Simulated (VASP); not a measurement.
# KMgF3 (Pm-3m) in VASP: further runs

Runs on KMgF3. Level: HSE06. Tasks: single point.

Program: VASP 6.6.1. These are calculated values, not measurements. Logs are shortened: lines on timing, memory, paths and dates and some standing lists are left out, and cuts for length are marked.

### Step 1. The cell of the first run

Symmetry: Pm-3m, No. 221, cubic system. Conventional cell: a = 3.924 Å, b = 3.924 Å, c = 3.924 Å, α = 90.00°, β = 90.00°, γ = 90.00°. K (site symmetry m-3m) has 12 F at 2.77 Å and 8 Mg at 3.40 Å within 3.7 Å. Mg (site symmetry m-3m) has 6 F at 1.96 Å within 2.6 Å. F (site symmetry 4/mmm) has 2 Mg at 1.96 Å within 2.6 Å.

### Step 2. Single point, HSE06 (12.09 Å³/atom)

The input, POSCAR:

```
KMgF3
1.0
    3.9242219515      0.0000000000      0.0000000000
    0.0000000000      3.9242219515      0.0000000000
    0.0000000000      0.0000000000      3.9242219515
K Mg F
1 1 3
Direct
    0.5000000000      0.5000000000      0.5000000000
    0.0000000000      0.0000000000      0.0000000000
    0.5000000000      0.0000000000      0.0000000000
    0.0000000000      0.5000000000      0.0000000000
    0.0000000000      0.0000000000      0.5000000000
```

The input, INCAR.step1:

```
ALGO = Normal
EDIFF = 1E-5
ENCUT = 520
GGA = PE
ISIF = 2
ISMEAR = 0
LASPH = T
LCHARG = F
LREAL = F
LWAVE = T
NBANDS = 24
NELM = 100
PREC = Accurate
SIGMA = 0.01
```

The input, INCAR.step2:

```
ALGO = Normal
EDIFF = 1E-6
ENCUT = 520
GGA = PE
HFSCREEN = 0.2079
ISIF = 2
ISMEAR = 0
ISTART = 1
LASPH = T
LCHARG = F
LHFCALC = T
LREAL = F
LWAVE = F
NBANDS = 24
NELM = 100
PREC = Accurate
PRECFOCK = Fast
SIGMA = 0.01
```

The input, KPOINTS:

```
k-points
0
Gamma
  4 4 4
```

Potentials or basis: VASP PAW PBE potentials, release 64 (K_sv, Mg, F).

On the command line:

```sh
$ cat potpaw_PBE.64/K_sv/POTCAR potpaw_PBE.64/Mg/POTCAR potpaw_PBE.64/F/POTCAR > POTCAR
$ cp INCAR.step1 INCAR
$ mpirun -np 1 vasp_std > vasp.out
$ cp INCAR.step2 INCAR
$ mpirun -np 1 vasp_std > vasp.out
```

OUTCAR:

```text
EDIFF = 1E-6
   ENCUT = 520
   GGA = PE
   HFSCREEN = 0.2079
   ISIF = 2
   ISMEAR = 0
   ISTART = 1
   LASPH = T
   LHFCALC = T
   LREAL = F
   NELM = 100
   PREC = Accurate
   PRECFOCK = Fast

 ion  position               nearest neighbor table
   1  0.500  0.500  0.500-   3 2.77   4 2.77   5 2.77   3 2.77   4 2.77   3 2.77   5 2.77   3 2.77
                             4 2.77   5 2.77   4 2.77   5 2.77   2 3.40   2 3.40   2 3.40   2 3.40
   2  0.000  0.000  0.000-   3 1.96   4 1.96   5 1.96   5 1.96   4 1.96   3 1.96   1 3.40   1 3.40
                             1 3.40   1 3.40   1 3.40   1 3.40   1 3.40   1 3.40
   3  0.500  0.000  0.000-   2 1.96   2 1.96   1 2.77   1 2.77   1 2.77   1 2.77
   4  0.000  0.500  0.000-   2 1.96   2 1.96   1 2.77   1 2.77   1 2.77   1 2.77
   5  0.000  0.000  0.500-   2 1.96   2 1.96   1 2.77   1 2.77   1 2.77   1 2.77

  LATTYP: Found a simple cubic cell.
 ALAT       =     3.9242219515

  Lattice vectors:

 A1 = (   3.9242219515,   0.0000000000,   0.0000000000)
 A2 = (   0.0000000000,   3.9242219515,   0.0000000000)
 A3 = (   0.0000000000,   0.0000000000,   3.9242219515)

Analysis of symmetry for initial positions (statically):
=====================================================================
 Subroutine PRICEL returns:
 Original cell was already a primitive cell.

 Routine SETGRP: Setting up the symmetry group for a
 simple cubic supercell.

 Subroutine GETGRP returns: Found 48 space group operations
 (whereof 48 operations were pure point group operations)
 out of a pool of 48 trial point group operations.

The static configuration has the point symmetry O_h .

Analysis of symmetry for dynamics (positions and initial velocities):
=====================================================================
 Subroutine PRICEL returns:
 Original cell was already a primitive cell.

 Routine SETGRP: Setting up the symmetry group for a
 simple cubic supercell.

 Subroutine GETGRP returns: Found 48 space group operations
 (whereof 48 operations were pure point group operations)
 out of a pool of 48 trial point group operations.

The dynamic configuration has the point symmetry O_h .

 Subroutine INISYM returns: Found 48 space group operations
 (whereof 48 operations are pure point group operations),
 and found     1 'primitive' translations

----------------------------------------------------------------------------------------

                                     Primitive cell

  volume of cell :      60.4311

  direct lattice vectors                    reciprocal lattice vectors
     3.924221951  0.000000000  0.000000000     0.254827584  0.000000000  0.000000000
     0.000000000  3.924221951  0.000000000     0.000000000  0.254827584  0.000000000
     0.000000000  0.000000000  3.924221951     0.000000000  0.000000000  0.254827584

  length of vectors
     3.924221951  3.924221951  3.924221951     0.254827584  0.254827584  0.254827584

  position of ions in fractional coordinates (direct lattice)
     0.500000000  0.500000000  0.500000000
     0.000000000  0.000000000  0.000000000
     0.500000000  0.000000000  0.000000000
     0.000000000  0.500000000  0.000000000
     0.000000000  0.000000000  0.500000000

  ion indices of the primitive-cell ions
   primitive index   ion index
                 1           1
                 2           2
                 3           3
                 4           4
                 5           5

----------------------------------------------------------------------------------------

 KPOINTS: k-points

Automatic generation of k-mesh.
 Grid dimensions read from file:
 generate k-points for:    4    4    4

 Generating k-lattice:

  Cartesian coordinates                     Fractional coordinates (reciprocal lattice)
     0.063706896  0.000000000  0.000000000     0.250000000  0.000000000  0.000000000
     0.000000000  0.063706896  0.000000000     0.000000000  0.250000000  0.000000000
     0.000000000  0.000000000  0.063706896     0.000000000  0.000000000  0.250000000

  Length of vectors
     0.063706896  0.063706896  0.063706896

  Shift w.r.t. Gamma in fractional coordinates (k-lattice)
     0.000000000  0.000000000  0.000000000

 Subroutine IBZKPT returns following result:
 ===========================================

 Found     10 irreducible k-points:

 Following reciprocal coordinates:
            Coordinates               Weight
  0.000000  0.000000  0.000000      1.000000
  0.250000  0.000000  0.000000      6.000000
  0.500000  0.000000  0.000000      3.000000
  0.250000  0.250000  0.000000     12.000000
  0.500000  0.250000  0.000000     12.000000
  0.500000  0.500000  0.000000      3.000000
  0.250000  0.250000  0.250000      8.000000
  0.500000  0.250000  0.250000     12.000000
  0.500000  0.500000  0.250000      6.000000
  0.500000  0.500000  0.500000      1.000000
   k-points           NKPTS =     10   k-points in BZ     NKDIM =     64   number of bands    NBANDS=     24
   number of dos      NEDOS =    301   number of ions     NIONS =      5
   total plane-waves  NPLWV =  27000
   dimension x,y,z NGX =    30 NGY =   30 NGZ =   30
   dimension x,y,z NGXF=    60 NGYF=   60 NGZF=   60
   ions per type =               1   1   3
   NGX,Y,Z   is equivalent  to a cutoff of  12.71, 12.71, 12.71 a.u.
   NGXF,Y,Z  is equivalent  to a cutoff of  25.42, 25.42, 25.42 a.u.
 SYSTEM =  unknown system
   PREC   = accura    normal or accurate (medium, high low for compatibility)
   ISTART =      1    job   : 0-new  1-cont  2-samecut
   ICHARG =      0    charge: 1-file 2-atom 10-const
   ISPIN  =      1    spin polarized calculation?
   LNONCOLLINEAR =      F non collinear calculations
   LSORBIT =      F    spin-orbit coupling
   LASPH  =      T    aspherical Exc in radial PAW
   ENCUT  =  520.0 eV  38.22 Ry    6.18 a.u.   7.30  7.30  7.30*2*pi/ulx,y,z
   NELM   =    100;   NELMIN=  2; NELMDL=  0     # of ELM steps
   EDIFF  = 0.1E-05   stopping-criterion for ELM
   LREAL  =      F    real-space projection
   EDIFFG = 0.1E-04   stopping-criterion for IOM
   NSW    =      0    number of steps for IOM
   IBRION =     -1    ionic relax: 0-MD 1-quasi-New 2-CG
   NFREE  =      0    steps in history (QN), initial steepest desc. (CG)
   ISIF   =      2    stress and relaxation
   ISYM   =      3    0-nonsym 1-usesym 2-fastsym
   POTIM  = 0.5000    time-step for ionic-motion
   TEBEG  =    0.0;   TEEND  =   0.0 temperature during run
   PSTRESS=    0.0 pullay stress
   NELECT =      32.0000    total number of electrons
   NUPDOWN=      -1.0000    fix difference up-down
   EMIN   =  10.00;   EMAX   =-10.00  energy-range for DOS
   EFERMI =   0.00;   METHOD = LEGACY
   ISMEAR =     0;   SIGMA  =   0.01  broadening in eV -4-tet -1-fermi 0-gaus
   EFERMI_NEDOS =   21; number of points for ismear=-14 and -15
   IALGO  =     38    algorithm
   IMIX   =      1    mixing-type and parameters
     AMIX     =   0.40;   BMIX     =  1.00
     AMIX_MAG =   1.60;   BMIX_MAG =  1.00
  volume/ion in A,a.u.               =      12.09        81.56
  Fermi-wavevector in a.u.,A,eV,Ry     =   1.324457  2.502861 23.867161  1.754187
  Thomas-Fermi vector in A             =   2.453990
   LORBIT       =      0    0 simple, 1 ext, 2 COOP (PROOUT), +10 PAW based schemes
   GGA     = PE    functional components
   LHFCALC =     T    Hartree Fock is set to
   PRECFOCK=fast      Normal, Fast or Accurate (Low or Medium for compatibility)
   ENCUT4O =  -1.0   cutoff for four orbital integrals eV
   NKREDX  =     1    reduce k-point grid by
   NKREDY  =     1    reduce k-point grid by
   NKREDZ  =     1    reduce k-point grid by
   AEXX    =    0.2500 exact exchange contribution
   HFSCREEN=    0.2079 screening length (either q_TF or 0.3 A-1)
   HFSCREENC=   0.2079 screening length for correlation (either q_TF or 0.3 A-1)
   ENCUTFOCK=  -1.0 apply spherical cutoff to Coloumb kernel
   IVDW    =     0    specifies the selected vdW correction
   LEPSILON=     F    determine dielectric tensor
   LRPA    =     F    only Hartree local field effects (RPA)
 non-spin polarized calculation
 Gauss-broadening in eV      SIGMA  =   0.01
  energy-cutoff  :      520.00
  volume of cell :       60.43
 maximum number of plane-waves:      1647
 NGX is ok and might be reduce to    30

 number of electron      31.9999978 magnetization

 Free energy of the ion-electron system (eV)
  ---------------------------------------------------
  ext. energy  EPLUGINS =         0.00000000
  ---------------------------------------------------
  free energy    TOTEN  =       -29.48170416 eV

  energy without entropy =      -29.48170416  energy(sigma->0) =      -29.48170416

 E-fermi :  -2.9619     XC(G=0):  -8.1353

 val. band max:       -3.0711354546   @ k =   0.5000   0.5000   0.5000
 cond. band min:       6.8485638446   @ k =   0.0000   0.0000   0.0000
 fundamental gap:      9.9196992992
 Fermi energy:        -2.9618523680

 k-point     1 :       0.0000    0.0000    0.0000
  band No.  band energies     occupation
      1     -30.0553      2.00000
      2     -24.8863      2.00000
      3     -24.1487      2.00000
      4     -24.1487      2.00000
      5     -12.2123      2.00000
      6     -12.2123      2.00000
[... 16 lines left out ...]
     23      13.9388      0.00000
     24      17.1253      0.00000

 k-point     2 :       0.2500    0.0000    0.0000
  band No.  band energies     occupation
      1     -30.0346      2.00000
      2     -24.8184      2.00000
      3     -24.2379      2.00000
      4     -24.1439      2.00000
      5     -12.1870      2.00000
      6     -12.1727      2.00000
[... 16 lines left out ...]
     23      13.9387      0.00000
     24      16.7447      0.00000
[... 187 lines left out ...]
     23      14.2483      0.00000
     24      14.2483      0.00000

 k-point    10 :       0.5000    0.5000    0.5000
  band No.  band energies     occupation
      1     -29.9677      2.00000
      2     -24.3575      2.00000
      3     -24.3575      2.00000
      4     -24.3575      2.00000
      5     -12.4458      2.00000
      6     -12.4458      2.00000
[... 16 lines left out ...]
     23      15.0631      0.00000
     24      15.0631      0.00000

------------------------ aborting loop because EDIFF is reached ----------------------------------------

  FORCE on cell =-STRESS in cart. coord.  units (eV):
  Direction    XX          YY          ZZ          XY          YZ          ZX
  --------------------------------------------------------------------------------------
  -------------------------------------------------------------------------------------
  Total        1.9082651      1.9082651      1.9082651      0.0000000     -0.0000000      0.0000000
  in kB       50.5927865     50.5927865     50.5927865      0.0000000     -0.0000000      0.0000000
  external PRESSURE =      50.5927865 kB  Pullay stress =       0.0000000 kB

 VOLUME and BASIS-vectors are now :
 -----------------------------------------------------------------------------
  energy-cutoff  :      520.00
  volume of cell :       60.43
      direct lattice vectors                 reciprocal lattice vectors
     3.924221951  0.000000000  0.000000000     0.254827584  0.000000000  0.000000000
     0.000000000  3.924221951  0.000000000     0.000000000  0.254827584  0.000000000
     0.000000000  0.000000000  3.924221951     0.000000000  0.000000000  0.254827584

 POSITION                                       TOTAL-FORCE (eV/Angst)
 -----------------------------------------------------------------------------------
      1.96211      1.96211      1.96211         0.000000      0.000000      0.000000
      0.00000      0.00000      0.00000         0.000000      0.000000      0.000000
      1.96211      0.00000      0.00000         0.000000      0.000000      0.000000
      0.00000      1.96211      0.00000         0.000000      0.000000      0.000000
      0.00000      0.00000      1.96211         0.000000      0.000000      0.000000
 -----------------------------------------------------------------------------------
    total drift:                               -0.000000     -0.000001     -0.000000

  FREE ENERGIE OF THE ION-ELECTRON SYSTEM (eV)
  ---------------------------------------------------
  free  energy   TOTEN  =       -29.4817041616 eV

  energy  without entropy=      -29.4817041616  energy(sigma->0) =      -29.48170416
```

Wall time 16 min (1 thread of AMD EPYC 7R43 (Zen 3), shared host); peak memory 0.25 GiB.

What came out:

```yaml
Free_energy: -29.4817 eV
Pressure: 5.1 GPa
Band_gap_on_the_k_mesh: 9.92 eV (least direct gap 10.22 eV)
```

Caveat: the cell stands under pressure; the PAW data sets were made with another functional, which shifts forces and pressure a little.

### Step 3. Single point, HSE06 (10.80 Å³/atom)

This run uses another cell than the first one, of 10.80 Å³/atom.

POSCAR, as its differences from that of step 2:

```diff
@@ -2,5 +2,5 @@
 1.0
-    3.9242219515      0.0000000000      0.0000000000
-    0.0000000000      3.9242219515      0.0000000000
-    0.0000000000      0.0000000000      3.9242219515
+    3.7798164170      0.0000000000      0.0000000000
+    0.0000000000      3.7798164170      0.0000000000
+    0.0000000000      0.0000000000      3.7798164170
 K Mg F
```

The input, INCAR.step1:

```
PREC = Accurate ; ENCUT = 520
EDIFF = 1E-5 ; ISMEAR = 0
SIGMA = 0.01 ; LREAL = F
LASPH = T ; NELM = 60
ALGO = Normal ; ISIF = 2
LWAVE = T ; NBANDS = 24
GGA = PE
```

The input, INCAR.step2:

```
PREC = Accurate ; ENCUT = 520
EDIFF = 1E-6 ; ISMEAR = 0
SIGMA = 0.01 ; LREAL = F
LASPH = T ; NELM = 60
ALGO = Normal ; ISIF = 2
LWAVE = F ; LCHARG = T
GGA = PE ; LHFCALC = T
HFSCREEN = 0.2079 ; PRECFOCK = Fast
LELF = T ; LVHAR = T
NBANDS = 24 ; ISTART = 1
```

The input, KPOINTS:

```
regular mesh
0
Gamma
  4 4 4
```

Potentials or basis: VASP PAW PBE potentials, release 64 (K_sv, Mg, F).

On the command line:

```sh
$ cat potpaw_PBE.64/K_sv/POTCAR potpaw_PBE.64/Mg/POTCAR potpaw_PBE.64/F/POTCAR > POTCAR
$ cp INCAR.step1 INCAR
$ mpirun -np 1 vasp_std > vasp.out
$ cp INCAR.step2 INCAR
$ mpirun -np 1 vasp_std > vasp.out
```

Run time: 12 min. Hardware: 1 thread of Oxide Virtual Turin-like, shared host; peak memory 0.24 GiB.

It converged, with:

```
Free energy            : -29.0150 eV
Pressure               : 18.9 GPa
Band gap on the k mesh : 10.94 eV (least direct gap 11.24 eV)
```

Levels at points of the mesh, in eV from the valence-band top:
| k point | band 12 | band 13 | band 14 | band 15 | band 16 | band 17 | band 18 | band 19 | band 20 | band 21 |
| --- | --- | --- | --- | --- | --- | --- | --- | --- | --- | --- |
| (0.00, 0.00, 0.00) | -0.85 | -0.85 | -0.30 | -0.30 | -0.30 | 10.94 | 12.64 | 12.64 | 15.17 | 15.17 |
| (0.50, 0.00, 0.00) | -1.18 | -1.09 | -1.09 | -0.64 | -0.64 | 13.54 | 13.99 | 14.66 | 15.96 | 16.27 |
| (0.50, 0.50, 0.00) | -1.40 | -1.29 | -1.05 | -1.05 | -0.03 | 14.38 | 14.99 | 16.21 | 16.21 | 16.77 |
| (0.50, 0.50, 0.50) | -1.28 | -1.28 | 0.00 | 0.00 | 0.00 | 13.55 | 13.55 | 13.55 | 17.57 | 17.57 |

Caveat: the cell stands under pressure; the PAW data sets were made with another functional, which shifts forces and pressure a little.
